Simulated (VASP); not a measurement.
# NaHF2 (R-3m) in VASP: further runs, part 2 of 2

VASP 6.6.1. Earlier steps stand in the parts before.

## (5) Single point, PBEsol+D3(BJ)

This run uses another cell than the first one, of 11.39 Å³/atom.

The input, INCAR:

```
SYSTEM = NaHF2
PREC = Accurate ; ENCUT = 520
EDIFF = 1E-7 ; ISMEAR = 0
SIGMA = 0.05 ; LREAL = .False.
LASPH = .True. ; NELM = 60
ALGO = Normal ; ISIF = 2
LWAVE = .False. ; LCHARG = .False.
GGA = PS ; IVDW = 12
NBANDS = 19
```

The input, KPOINTS:

```
Automatic mesh
0
Gamma
  9 9 9
  0 0 0
```

The input, POSCAR:

```
NaHF2
1.0
    1.8338500000      1.0587737912      3.9112000000
   -1.8338500000      1.0587737912      3.9112000000
    0.0000000000     -2.1175475823      3.9112000000
Na H F
1 1 2
Direct
    0.0000000000      0.0000000000      0.0000000000
    0.5000000000      0.5000000000      0.5000000000
    0.4168825606      0.4168825606      0.4168825606
    0.5831174394      0.5831174394      0.5831174394
```

Potentials or basis: VASP PAW PBE potentials, release 64 (Na_pv, H, F).

Run with:

```console
$ cat potpaw_PBE.64/Na_pv/POTCAR potpaw_PBE.64/H/POTCAR potpaw_PBE.64/F/POTCAR > POTCAR
$ mpirun -np 1 vasp_std > vasp.out
```

OUTCAR:

```text
SYSTEM = NaHF2
   PREC = Accurate
   ENCUT = 520
   EDIFF = 1E-7
   ISMEAR = 0
   LREAL = .False.
   LASPH = .True.
   NELM = 60
   ISIF = 2
   GGA = PS
   IVDW = 12
 IVDW          = 12

 ion  position               nearest neighbor table
   1  0.000  0.000  0.000-   4 2.33   4 2.33   3 2.33   3 2.33   4 2.33   3 2.33
   2  0.500  0.500  0.500-   3 0.98   4 0.98
   3  0.417  0.417  0.417-   2 0.98   1 2.33   1 2.33   1 2.33
   4  0.583  0.583  0.583-   2 0.98   1 2.33   1 2.33   1 2.33

  LATTYP: Found a trigonal (rhomboedric) cell.
 ALAT       =     4.4476390595
 COS(alpha) =     0.6599846343

  Lattice vectors:

 A1 = (   1.8338500000,   1.0587737912,   3.9112000000)
 A2 = (  -1.8338500000,   1.0587737912,   3.9112000000)
 A3 = (   0.0000000000,  -2.1175475823,   3.9112000000)

Analysis of symmetry for initial positions (statically):
=====================================================================
 Subroutine PRICEL returns:
 Original cell was already a primitive cell.

 Routine SETGRP: Setting up the symmetry group for a
 trigonal (rhombohedral) supercell.

 Subroutine GETGRP returns: Found 12 space group operations
 (whereof 12 operations were pure point group operations)
 out of a pool of 12 trial point group operations.

The static configuration has the point symmetry D_3d.

Analysis of symmetry for dynamics (positions and initial velocities):
=====================================================================
 Subroutine PRICEL returns:
 Original cell was already a primitive cell.

 Routine SETGRP: Setting up the symmetry group for a
 trigonal (rhombohedral) supercell.

 Subroutine GETGRP returns: Found 12 space group operations
 (whereof 12 operations were pure point group operations)
 out of a pool of 12 trial point group operations.

The dynamic configuration has the point symmetry D_3d.

 Subroutine INISYM returns: Found 12 space group operations
 (whereof 12 operations are pure point group operations),
 and found     1 'primitive' translations

[... 119 lines left out ...]
  volume/ion in A,a.u.               =      11.39        76.87
  Fermi-wavevector in a.u.,A,eV,Ry     =   1.284319  2.427011 22.442480  1.649476
  Thomas-Fermi vector in A             =   2.416520
   LORBIT       =      0    0 simple, 1 ext, 2 COOP (PROOUT), +10 PAW based schemes
   GGA     = PS    functional components
   LHFCALC =     F    Hartree Fock is set to
   AEXX    =    0.0000 exact exchange contribution
   IVDW    =    12    specifies the selected vdW correction
   LEPSILON=     F    determine dielectric tensor
   LRPA    =     F    only Hartree local field effects (RPA)
 non-spin polarized calculation
 Gauss-broadening in eV      SIGMA  =   0.05
  energy-cutoff  :      520.00
  volume of cell :       45.56
 maximum number of plane-waves:      1240
 NGX is ok and might be reduce to    36

 number of electron      21.9999999 magnetization

 Free energy of the ion-electron system (eV)
  ---------------------------------------------------
  ext. energy  EPLUGINS =         0.00000000
  ---------------------------------------------------
  free energy    TOTEN  =       -16.42966664 eV

  energy without entropy =      -16.42966664  energy(sigma->0) =      -16.42966664

 E-fermi :  -2.8238     XC(G=0):  -8.2740

 val. band max:       -3.0401046176   @ k =   0.0000   0.0000   0.0000
 cond. band min:       3.2768183131   @ k =   0.0000   0.0000   0.0000
 fundamental gap:      6.3169229307
 Fermi energy:        -2.8237913449

 k-point     1 :       0.0000    0.0000    0.0000
  band No.  band energies     occupation
      1     -25.5209      2.00000
      2     -22.6840      2.00000
      3     -22.0209      2.00000
      4     -22.0209      2.00000
      5     -21.8536      2.00000
      6      -9.5106      2.00000
[... 505 lines left out ...]
      6      -9.0077      2.00000
[... 11 lines left out ...]
     18      17.4309      0.00000
     19      18.7211      0.00000

 [... further k-points ...]

------------------------ aborting loop because EDIFF is reached ----------------------------------------

 Edisp (eV)   -0.29038

 E8    (eV) :    -0.1730

  FORCE on cell =-STRESS in cart. coord.  units (eV):
  Direction    XX          YY          ZZ          XY          YZ          ZX
  --------------------------------------------------------------------------------------
  -------------------------------------------------------------------------------------
  Total      -0.70927    -0.70927    17.22979     0.00000     0.00000     0.00000
  in kB     -24.93973   -24.93973   605.84590     0.00000     0.00000     0.00000
  external pressure =      185.32 kB  Pullay stress =        0.00 kB

 VOLUME and BASIS-vectors are now :
 -----------------------------------------------------------------------------
  energy-cutoff  :      520.00
  volume of cell :       45.56
      direct lattice vectors                 reciprocal lattice vectors
     1.833850000  1.058773791  3.911200000     0.272650435  0.157414802  0.085225336
    -1.833850000  1.058773791  3.911200000    -0.272650435  0.157414802  0.085225336
     0.000000000 -2.117547582  3.911200000     0.000000000 -0.314829604  0.085225336

 POSITION                                       TOTAL-FORCE (eV/Angst)
 -----------------------------------------------------------------------------------
      0.00000      0.00000      0.00000         0.000000     -0.000000     -0.000000
      0.00000      0.00000      5.86680        -0.000000     -0.000000     -0.000000
      0.00000      0.00000      4.89153         0.000000     -0.000000     -8.369301
      0.00000      0.00000      6.84207         0.000000      0.000000      8.369301
 -----------------------------------------------------------------------------------
    total drift:                               -0.000000     -0.000000      0.000000

  FREE ENERGIE OF THE ION-ELECTRON SYSTEM (eV)
  ---------------------------------------------------
  free  energy   TOTEN  =       -16.7200437110 eV

  energy  without entropy=      -16.7200437110  energy(sigma->0) =      -16.72004371
```

stdout:

```text
POSCAR found type information on POSCAR NaH F
 POSCAR found :  3 types and       4 ions
 scaLAPACK will be used
 -----------------------------------------------------------------------------
|                                                                             |
|                                                                             |
|     You enforced a specific xc type in the INCAR file but a different       |
|     I HOPE YOU KNOW WHAT YOU ARE DOING!                                     |
|                                                                             |
 -----------------------------------------------------------------------------

 LDA part: xc-table for (Slater+PW92), standard interpolation
 POSCAR, INCAR and KPOINTS ok, starting setup
 FFT: planning ... GRIDC
 FFT: planning ... GRID_SOFT
 FFT: planning ... GRID
 WAVECAR not read
 entering main loop
```

Wall time 70 s (1 thread of Intel Xeon Platinum 8259CL at 2.50GHz (Skylake/Cascade Lake), shared host); peak memory 0.24 GiB.

What came out:

- Free energy: -16.7200 eV
- Pressure: 18.5 GPa
- Largest force: 8.369 eV/Å
- Band gap on the k mesh: 6.32 eV
- Dispersion energy per atom: -0.073 eV

Forces in eV/Å, atoms in the order of the input:
```
Na   0.000  0.000  0.000
H    0.000  0.000  0.000
F    0.000  0.000 -8.369
F    0.000  0.000  8.369
```

Caveat: the stress differs along the axes, from -2 to 61 GPa; the PAW data sets were made with another functional, which shifts forces and pressure a little. As with any semilocal functional, this PBEsol gap is likely too small.

## (6) Overview

```csv
cell,gap on the mesh (eV),pressure (GPa),largest force (eV/Å)
"a = 4.961 Å, angles 39.4°, 4 atoms",7.13,1.5,0.06
"a = 4.699 Å, angles 43.8°, 4 atoms",6.93,7.9,2.99
"a = 5.249 Å, angles 36.3°, 4 atoms",6.81,-3.8,1.63
"a = 4.448 Å, angles 48.7°, 4 atoms",6.32,18.5,8.37
```

Alike in all rows: task single point; level PBEsol+D3(BJ); potentials or basis VASP PAW PBE potentials, release 64 (Na_pv, H, F); no spin polarisation; k mesh 9 × 9 × 9; cutoff (eV) 520; smearing gaussian 0.05 eV.

Caveats: the PAW data sets were made with another functional, which shifts forces and pressure a little; the stress differs along the axes, from -1 to 25 GPa (at least some runs); the stress differs along the axes, from -15 to 2 GPa (at least some runs); the stress differs along the axes, from -2 to 61 GPa (at least some runs).

Absolute energies hang on the potentials; compare differences alone.
